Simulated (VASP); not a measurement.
The system is Nb.

```
Nb
1.0
    -1.65882    1.65882    1.65882
     1.65882   -1.65882    1.65882
     1.65882    1.65882   -1.65882
Nb
1
Cartesian
  0.0000 0.0000 0.0000
```

* Program: VASP 6.6.1
* Task: relaxation of cell and atoms
* Functional: PBE
* Dispersion: D3(BJ)
* Potentials or basis: VASP PAW PBE potentials, release 64 (Nb_sv)
* Cutoff: 500 eV
* k mesh: 18 × 18 × 18
* Occupations: gaussian, width 0.1 eV
* Spin: no spin polarisation

At the start: pressure -8.0 GPa; volume 18.26 Å³/atom.

**Question.** Where does the relaxation end?

**Answer.** Over 7 steps the energy falls by 22.3 meV/atom and the volume is 17.40 Å³/atom (-4.7 %); space group Im-3m (No. 229, to 0.1 Å) before and after.

Step by step:
```tsv
step	energy change (eV)	largest force (eV/Å)	pressure (GPa)	volume (Å³)
1	0.0000	0.0000	-8.01	18.26
2	0.0545	0.0000	18.14	15.95
3	-0.0223	0.0000	-0.23	17.42
4	-0.0223	0.0000	-0.02	17.40
5	-0.0223	0.0000	0.15	17.38
6	-0.0223	0.0000	-0.23	17.42
7	-0.0223	0.0000	0.00	17.40
```

Final structure:
```xyz
1
Lattice="-1.6323 1.6323 1.6323 1.6323 -1.6323 1.6323 1.6323 1.6323 -1.6323" Properties=species:S:1:pos:R:3 pbc="T T T"
Nb    0.0000    0.0000    0.0000
```

Cost: the PBE+D3(BJ) cell relaxation behind this needed 2.3 min of wall time on one MPI rank of Intel Xeon (Emerald Rapids). Launch command: `mpirun -np 1 vasp_std > vasp.out`. The host was shared with other jobs.
